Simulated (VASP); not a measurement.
# Ag3Os (P-6m2) in VASP: notebook, part 2 of 2

VASP 6.6.1. Earlier steps stand in the parts before.

## (4) Relaxation of cell and atoms, PBE

Input file INCAR:

```
ALGO = Fast ; EDIFF = 1E-7
EDIFFG = -0.01 ; ENCUT = 600
GGA = PE ; IBRION = 2
ISIF = 3 ; ISMEAR = 0
LASPH = T ; LCHARG = F
LREAL = F ; LWAVE = F
NELM = 80 ; NSW = 100
PREC = Accurate ; SIGMA = 0.1
```

Input file KPOINTS:

```
k-points
0
Gamma
  12 12 4
```

Input file POSCAR:

```
Ag3Os
1.0
    2.7498398142      0.0000000000      0.0000000000
   -1.3749199071      2.3814311354      0.0000000000
    0.0000000000      0.0000000000     10.6772254981
Ag Os
3 1
Direct
    0.6666666667      0.3333333333      0.2598540660
    0.6666666667      0.3333333333      0.7401459340
    0.3333333333      0.6666666667      0.5000000000
    0.6666666667      0.3333333333      0.0000000000
```

Launch:

```bash
$ cat potpaw_PBE.64/Ag/POTCAR potpaw_PBE.64/Os/POTCAR > POTCAR
$ mpirun -np 1 vasp_std > vasp.out
```

Wall time 14 min (1 thread of Oxide Virtual Turin-like, shared host); peak memory 0.27 GiB.

Results (log left out):

```
Free energy                           : -17.1713 eV
Relaxed volume                        : 17.37 Å³/atom
Relaxed cell                          : a = 2.753 Å, b = 2.753 Å, c = 10.587 Å, α = 90.00°, β = 90.00°, γ = 120.00°
Space group after relaxing (to 0.1 Å) : P-6m2 (No. 187)
Energy gained by relaxing             : 1.2 meV/atom
Ionic steps                           : 7
Pressure after relaxing               : 0.0 GPa
Band gap on the k mesh                : zero (an odd number of electrons rules out a gap without spin polarisation)
```

Forces in eV/Å, atoms in the order of the input:
```
Ag   0.000  0.000  0.002
Ag   0.000  0.000 -0.002
Ag   0.000  0.000  0.000
Os   0.000  0.000  0.000
```

The path:
```
step  energy change (eV)  largest force (eV/Å)  pressure (GPa)  volume (Å³)
   1              0.0000                0.0979           -0.36        69.92
   2             -0.0028                0.1032            0.14        69.52
   3             -0.0029                0.1042            0.24        69.44
   4             -0.0040                0.0648           -0.14        69.58
   5             -0.0041                0.0430           -0.35        69.67
   6             -0.0047                0.0097           -0.06        69.53
   7             -0.0048                0.0022            0.00        69.50
```

Final structure:
```
Ag Os
1.0
     2.75313    0.00000    0.00000
    -1.37657    2.38428    0.00000
     0.00000    0.00000   10.58719
Ag Os
3 1
Cartesian
  1.3766 0.7948 2.7738
  1.3766 0.7948 7.8134
  0.0000 1.5895 5.2936
  1.3766 0.7948 0.0000
```

Levels at points of the mesh, in eV from the Fermi level:
| k point | band 17 | band 18 | band 19 | band 20 | band 21 | band 22 | band 23 | band 24 |
| --- | --- | --- | --- | --- | --- | --- | --- | --- |
| (0.00, 0.00, 0.00) | -3.38 | -3.27 | -3.27 | -1.67 | -1.67 | -1.26 | 1.09 | 1.09 |
| (0.50, 0.00, 0.00) | -2.61 | -0.62 | 0.23 | 0.23 | 1.39 | 1.70 | 2.94 | 3.37 |
| (0.00, 0.00, 0.50) | -3.25 | -3.25 | -2.94 | -2.42 | -1.67 | -1.67 | 1.09 | 1.09 |
| (0.50, 0.00, 0.50) | -2.61 | -0.38 | 0.22 | 0.40 | 0.63 | 2.09 | 2.94 | 3.48 |

Caveat: spin-orbit coupling is left out, which moves the levels of the heavy elements.

## (5) Relaxation of shape and atoms at fixed volume, PBE (17.57 Å³/atom)

Input file INCAR:

```
PREC = Accurate
ENCUT = 600
EDIFF = 1E-6
ISMEAR = 0
SIGMA = 0.1
LREAL = False
LASPH = True
NELM = 60
ALGO = Fast
ISIF = 4
LWAVE = False
LCHARG = False
GGA = PE
IBRION = 2
NSW = 50
EDIFFG = -0.01
```

Input file KPOINTS:

```
Automatic mesh
0
Gamma
  12 12 4
```

Input file POSCAR:

```
Ag3Os
1.0
    2.8418633071      0.0000000000      0.0000000000
   -1.4209316535      2.4611258180      0.0000000000
    0.0000000000      0.0000000000     10.0495267219
Ag Os
3 1
Direct
    0.0000000000      0.0000000000      0.0000000000
    0.6666666667      0.3333333333      0.7438520455
    0.6666666667      0.3333333333      0.2561479545
    0.0000000000      0.0000000000      0.5000000000
```

Launch:

```bash
$ cat potpaw_PBE.64/Ag/POTCAR potpaw_PBE.64/Os/POTCAR > POTCAR
$ mpirun -np 1 vasp_std > vasp.out
```

Wall time 11 min (1 thread of Oxide Virtual Turin-like, shared host); peak memory 0.26 GiB.

Results (log left out):

```yaml
Free_energy: -17.7506 eV
Energy_gained_by_relaxing: 0.8 meV/atom
Ionic_steps: 8
Pressure_after_relaxing: -7.0 GPa
Largest_force_after_relaxing: 0.006 eV/Å
Band_gap_on_the_k_mesh: zero (an odd number of electrons rules out a gap without spin polarisation)
```

Forces on the atoms (eV/Å):
```
Ag   0.000  0.000  0.000
Ag   0.000  0.000 -0.006
Ag   0.000  0.000  0.006
Os   0.000  0.000  0.000
```

The path:
```csv
step,energy change (eV),largest force (eV/Å),pressure (GPa),volume (Å³)
1,0.0000,0.0814,-7.45,70.29
2,-0.0019,0.0636,-7.26,70.29
3,-0.0024,0.0462,-7.04,70.29
4,-0.0025,0.0520,-7.08,70.29
5,-0.0028,0.0318,-7.05,70.29
6,-0.0030,0.0143,-7.01,70.29
7,-0.0030,0.0210,-6.94,70.29
8,-0.0031,0.0065,-6.98,70.29
```

Final structure:
```xyz
4
Lattice="2.8326 0.0000 0.0000 -1.4163 2.4531 0.0000 0.0000 0.0000 10.1152" Properties=species:S:1:pos:R:3 pbc="T T T"
Ag    0.0000    0.0000    0.0000
Ag    1.4163    0.8177    7.5061
Ag    1.4163    0.8177    2.6090
Os    0.0000    0.0000    5.0576
```

Levels at points of the mesh, in eV from the Fermi level:
```tsv
k point	band 17	band 18	band 19	band 20	band 21	band 22	band 23	band 24
(0.00, 0.00, 0.00)	-3.26	-3.21	-3.21	-1.57	-1.57	-0.79	0.74	0.74
(0.50, 0.00, 0.00)	-2.34	-1.19	0.06	0.97	1.08	1.14	2.44	3.03
(0.00, 0.00, 0.50)	-3.24	-3.24	-2.71	-2.08	-1.56	-1.56	0.74	0.74
(0.50, 0.00, 0.50)	-2.20	-1.15	0.06	0.48	0.95	1.68	2.44	3.21
```

Caveat: spin-orbit coupling is left out, which moves the levels of the heavy elements.

## (6) Relaxation of shape and atoms at fixed volume, PBE (18.24 Å³/atom)

Input file INCAR:

```
PREC = Accurate
ENCUT = 600
EDIFF = 1E-6
ISMEAR = 0
SIGMA = 0.1
LREAL = F
LASPH = T
NELM = 100
ALGO = Fast
ISIF = 4
LWAVE = F
LCHARG = F
GGA = PE
IBRION = 2
NSW = 50
EDIFFG = -0.01
```

Input file KPOINTS:

```
regular mesh
0
Gamma
  12 12 4
```

Input file POSCAR:

```
Ag3Os
1.0
    2.8691014421      0.0000000000      0.0000000000
   -1.4345507210      2.4847147349      0.0000000000
    0.0000000000      0.0000000000     10.2316809905
Ag Os
3 1
Direct
    0.0000000000      0.0000000000      0.0000000000
    0.6666666667      0.3333333333      0.7419707887
    0.6666666667      0.3333333333      0.2580292113
    0.0000000000      0.0000000000      0.5000000000
```

Potentials or basis: VASP PAW PBE potentials, release 64 (Ag, Os).

Launch:

```bash
$ cat potpaw_PBE.64/Ag/POTCAR potpaw_PBE.64/Os/POTCAR > POTCAR
$ mpirun -np 1 vasp_std > vasp.out
```

OUTCAR:

```text
PREC = Accurate
   ENCUT = 600
   EDIFF = 1E-6
   ISMEAR = 0
   LREAL = F
   LASPH = T
   NELM = 100
   ISIF = 4
   GGA = PE
   IBRION = 2
   NSW = 50
   EDIFFG = -0.01

 ion  position               nearest neighbor table
   1  0.000  0.000  0.000-   2 3.12   3 3.12   2 3.12   3 3.12   2 3.12   3 3.12
   2  0.667  0.333  0.742-   4 2.98   4 2.98   4 2.98   1 3.12   1 3.12   1 3.12
   3  0.667  0.333  0.258-   4 2.98   4 2.98   4 2.98   1 3.12   1 3.12   1 3.12
   4  0.000  0.000  0.500-   2 2.98   3 2.98   2 2.98   3 2.98   2 2.98   3 2.98

  LATTYP: Found a hexagonal cell.
 ALAT       =     2.8691014421
 C/A-ratio  =     3.5661621581

  Lattice vectors:

 A1 = (   2.8691014421,   0.0000000000,   0.0000000000)
 A2 = (  -1.4345507210,   2.4847147349,   0.0000000000)
 A3 = (   0.0000000000,   0.0000000000,  10.2316809905)

Analysis of symmetry for initial positions (statically):
=====================================================================
 Subroutine PRICEL returns:
 Original cell was already a primitive cell.

 Routine SETGRP: Setting up the symmetry group for a
 hexagonal supercell.

 Subroutine GETGRP returns: Found 12 space group operations
[... 179 lines left out ...]
  -------------------------------------------------------------------------------------
  Total       -5.0976630     -5.0976630     -4.4413328     -0.0000000     -0.0000000      0.0000000
  in kB     -111.9727322   -111.9727322    -97.5561096     -0.0000000     -0.0000000      0.0000000
  external PRESSURE =    -107.1671913 kB  Pullay stress =       0.0000000 kB
[... 215 lines left out ...]
--------------------------------------- Ionic step        7  -------------------------------------------

 number of electron      41.0000000 magnetization

 Free energy of the ion-electron system (eV)
  ---------------------------------------------------
  ext. energy  EPLUGINS =         0.00000000
  ---------------------------------------------------
  free energy    TOTEN  =       -17.61044607 eV

  energy without entropy =      -17.59718403  energy(sigma->0) =      -17.60381505

 E-fermi :   7.0438     XC(G=0): -11.9797

 val. band max:        7.0421010620   @ k =   0.3333   0.0833   0.5000
 cond. band min:       7.0514664878   @ k =   0.1667   0.0833   0.5000
 fundamental gap:      0.0093654257
 Fermi energy:         7.0437782471

 k-point     1 :       0.0000    0.0000    0.0000
  band No.  band energies     occupation
      1      -0.8097      2.00000
      2       0.6778      2.00000
      3       0.8283      2.00000
      4       1.0081      2.00000
      5       2.2979      2.00000
      6       2.5794      2.00000
[... 637 lines left out ...]
     23       8.1345      0.00000
     24       9.7391      0.00000

 [... further k-points ...]

------------------------ aborting loop because EDIFF is reached ----------------------------------------

  FORCE on cell =-STRESS in cart. coord.  units (eV):
  Direction    XX          YY          ZZ          XY          YZ          ZX
  --------------------------------------------------------------------------------------
  -------------------------------------------------------------------------------------
  Total       -4.5378189     -4.5378189     -4.5198090     -0.0000000      0.0000000     -0.0000000
  in kB      -99.6754754    -99.6754754    -99.2798787     -0.0000000      0.0000000     -0.0000000
  external PRESSURE =     -99.5436099 kB  Pullay stress =       0.0000000 kB
[... 19 lines left out ...]
  FREE ENERGIE OF THE ION-ELECTRON SYSTEM (eV)
  ---------------------------------------------------
  free  energy   TOTEN  =       -17.6104460745 eV

  energy  without entropy=      -17.5971840283  energy(sigma->0) =      -17.60381505

 reached required accuracy - stopping structural energy minimisation
```

OSZICAR:

```text
N       E                     dE             d eps       ncg     rms          rms(c)
DAV:   1     0.290796025680E+03    0.29080E+03   -0.22387E+04  2752   0.182E+03
DAV:   2    -0.736115315598E+01   -0.29816E+03   -0.29089E+03  2960   0.416E+02
DAV:   3    -0.188817148594E+02   -0.11521E+02   -0.11222E+02  3392   0.736E+01
DAV:   4    -0.190655293319E+02   -0.18381E+00   -0.18310E+00  2856   0.108E+01
[... 59 lines left out ...]
RMM:   3    -0.176104906522E+02   -0.36280E-04   -0.96102E-04  2744   0.311E-01    0.647E-02
RMM:   4    -0.176104517522E+02    0.38900E-04   -0.27783E-04  2784   0.157E-01    0.529E-02
RMM:   5    -0.176104446327E+02    0.71196E-05   -0.79271E-05  2760   0.788E-02    0.202E-02
RMM:   6    -0.176104459095E+02   -0.12769E-05   -0.15378E-05  2693   0.350E-02    0.228E-02
RMM:   7    -0.176104460745E+02   -0.16502E-06   -0.46427E-06  2079   0.180E-02
   7 F= -.17610446E+02 E0= -.17603815E+02  d E =-.161722E-02
```

CONTCAR:

```text
Ag3Os
   1.00000000000000
     2.8547442411140409   -0.0000000000213362    0.0000000000000000
    -1.4273721205257486    2.4722810341245047   -0.0000000000000000
    -0.0000000000000000   -0.0000000000000000   10.3348549924997499
  Ag              Os
     3     1
Direct
     0.0000000000000000    1.0000000000000000    1.0000000000000000
     0.6666666667000030    0.3333333332999970    0.7389356864140190
     0.6666666667000030    0.3333333332999970    0.2610643135859810
     0.0000000000000000    1.0000000000000000    0.5000000000000000

  0.00000000E+00  0.00000000E+00  0.00000000E+00
  0.00000000E+00  0.00000000E+00  0.00000000E+00
  0.00000000E+00  0.00000000E+00  0.00000000E+00
  0.00000000E+00  0.00000000E+00  0.00000000E+00
```

It took 11 min on 1 thread of Oxide Virtual Turin-like, shared host; peak memory 0.26 GiB.

What came out:

| Item | Value |
| --- | --- |
| Free energy | -17.6104 eV |
| Energy gained by relaxing | 1.7 meV/atom |
| Ionic steps | 7 |
| Pressure after relaxing | -10.0 GPa |
| Band gap on the k mesh | zero (an odd number of electrons rules out a gap without spin polarisation) |

Step by step:
```
step  energy change (eV)  largest force (eV/Å)  pressure (GPa)  volume (Å³)
   1              0.0000                0.1043          -10.72        72.94
   2             -0.0035                0.0888          -10.49        72.94
   3             -0.0051                0.0748          -10.22        72.94
   4             -0.0051                0.0719          -10.16        72.94
   5             -0.0058                0.0513          -10.11        72.94
   6             -0.0063                0.0340          -10.06        72.94
   7             -0.0067                0.0018           -9.95        72.94
```

Final structure:
```yaml
crystal:
  lattice:
    - [2.85474, 0.00000, 0.00000]
    - [-1.42737, 2.47228, 0.00000]
    - [0.00000, 0.00000, 10.33485]
  atoms:
    - { symbol: Ag, position: [0.00000, 0.00000, 0.00000] }
    - { symbol: Ag, position: [0.66667, 0.33333, 0.73894] }
    - { symbol: Ag, position: [0.66667, 0.33333, 0.26106] }
    - { symbol: Os, position: [0.00000, 0.00000, 0.50000] }
```

Levels at points of the mesh, in eV from the Fermi level:
```
           k point  band 16  band 17  band 18  band 19  band 20  band 21  band 22  band 23  band 24
(0.00, 0.00, 0.00)    -3.39    -3.16    -3.16    -3.15    -1.51    -1.51    -0.73     0.72     0.72
(0.50, 0.00, 0.00)    -2.63    -2.26    -1.12     0.07     0.98     1.15     1.22     2.35     2.99
(0.00, 0.00, 0.50)    -3.36    -3.18    -3.18    -2.66    -1.97    -1.51    -1.51     0.72     0.72
(0.50, 0.00, 0.50)    -2.63    -2.15    -1.09     0.06     0.61     0.97     1.70     2.35     3.18
```

Caveat: spin-orbit coupling is left out, which moves the levels of the heavy elements.

## (7) Relaxation of shape and atoms at fixed volume, PBE (14.59 Å³/atom)

Input file INCAR:

```
  PREC = Accurate
  ENCUT = 600
  EDIFF = 1E-6
  ISMEAR = 0
  SIGMA = 0.1
  LREAL = False
  LASPH = True
  NELM = 100
  ALGO = Normal
  ISIF = 4
  LWAVE = False
  LCHARG = False
  GGA = PE
  IBRION = 2
  NSW = 50
  EDIFFG = -0.01
```

Input file KPOINTS:

```
Automatic mesh
0
Gamma
  12 12 4
```

Input file POSCAR:

```
Ag3Os
1.0
    2.6948575652      0.0000000000      0.0000000000
   -1.3474287826      2.3338151110      0.0000000000
    0.0000000000      0.0000000000      9.2780595125
Ag Os
3 1
Direct
    0.0000000000      0.0000000000      0.0000000000
    0.6666666667      0.3333333333      0.7485629135
    0.6666666667      0.3333333333      0.2514370865
    0.0000000000      0.0000000000      0.5000000000
```

Launch:

```bash
$ cat potpaw_PBE.64/Ag/POTCAR potpaw_PBE.64/Os/POTCAR > POTCAR
$ mpirun -np 1 vasp_std > vasp.out
```

Run time: 6 min. Hardware: 1 thread of Oxide Virtual Turin-like, shared host; peak memory 0.23 GiB.

The run converged. Its results:

```yaml
Free_energy: -17.2897 eV
Energy_gained_by_relaxing: 0.4 meV/atom
Ionic_steps: 4
Pressure_after_relaxing: 25.9 GPa
Largest_force_after_relaxing: 0.009 eV/Å
Band_gap_on_the_k_mesh: zero (an odd number of electrons rules out a gap without spin polarisation)
```

Forces in eV/Å, atoms in the order of the input:
```
Ag   0.000  0.000  0.000
Ag   0.000  0.000  0.009
Ag   0.000  0.000 -0.009
Os   0.000  0.000  0.000
```

The path:
```
step  energy change (eV)  largest force (eV/Å)  pressure (GPa)  volume (Å³)
   1              0.0000                0.1011           26.12        58.35
   2             -0.0014                0.0425           25.86        58.35
   3             -0.0014                0.0454           25.88        58.35
   4             -0.0016                0.0094           25.86        58.35
```

Final structure:
```xyz
4
Lattice="2.6992 0.0000 0.0000 -1.3496 2.3376 0.0000 0.0000 0.0000 9.2480" Properties=species:S:1:pos:R:3 pbc="T T T"
Ag    0.0000    0.0000    0.0000
Ag    1.3496    0.7792    6.9301
Ag    1.3496    0.7792    2.3179
Os    0.0000    0.0000    4.6240
```

Levels at points of the mesh, in eV from the Fermi level:
| k point | band 18 | band 19 | band 20 | band 21 | band 22 | band 23 |
| --- | --- | --- | --- | --- | --- | --- |
| (0.00, 0.00, 0.00) | -3.50 | -3.50 | -1.96 | -1.96 | -1.17 | 0.89 |
| (0.50, 0.00, 0.00) | -1.60 | 0.06 | 0.77 | 0.96 | 1.05 | 3.05 |
| (0.00, 0.00, 0.50) | -3.56 | -3.15 | -2.68 | -1.95 | -1.95 | 0.89 |
| (0.50, 0.00, 0.50) | -1.54 | -0.03 | 0.03 | 0.93 | 1.77 | 3.05 |

Caveat: spin-orbit coupling is left out, which moves the levels of the heavy elements.

## (8) Overview

| task | cell | k mesh | cutoff (eV) | smearing | gap on the mesh (eV) | pressure (GPa) | largest force (eV/Å) |
| --- | --- | --- | --- | --- | --- | --- | --- |
| single point | a = 2.795, b = 4.841, c = 9.803 Å, 8 atoms, atomic positions A | 8 × 4 × 2 | 520 | gaussian 0.2 eV | none | -0.1 | 0.02 |
| relaxation of shape and atoms at fixed volume | relaxed from a = 2.720, b = 2.720, c = 9.417 Å, angles 90.0, 90.0, 120.0°, 4 atoms, atomic positions B | 12 × 12 × 4 | 600 | gaussian 0.1 eV | none | 17.3 | 0.01 |
| relaxation of cell and atoms | relaxed from a = 2.750, b = 2.750, c = 10.677 Å, angles 90.0, 90.0, 120.0°, 4 atoms, atomic positions C | 12 × 12 × 4 | 600 | gaussian 0.1 eV | none | 0.0 | - |
| relaxation of shape and atoms at fixed volume | relaxed from a = 2.842, b = 2.842, c = 10.050 Å, angles 90.0, 90.0, 120.0°, 4 atoms, atomic positions D | 12 × 12 × 4 | 600 | gaussian 0.1 eV | none | -7.0 | 0.01 |
| relaxation of shape and atoms at fixed volume | relaxed from a = 2.869, b = 2.869, c = 10.232 Å, angles 90.0, 90.0, 120.0°, 4 atoms, atomic positions E | 12 × 12 × 4 | 600 | gaussian 0.1 eV | none | -10.0 | - |
| relaxation of shape and atoms at fixed volume | relaxed from a = 2.695, b = 2.695, c = 9.278 Å, angles 90.0, 90.0, 120.0°, 4 atoms, atomic positions B | 12 × 12 × 4 | 600 | gaussian 0.1 eV | none | 25.9 | 0.01 |

Alike in all rows: level PBE; potentials or basis VASP PAW PBE potentials, release 64 (Ag, Os); no spin polarisation.

Caveats: spin-orbit coupling is left out, which moves the levels of the heavy elements.

Absolute energies hang on the potentials; compare differences alone.
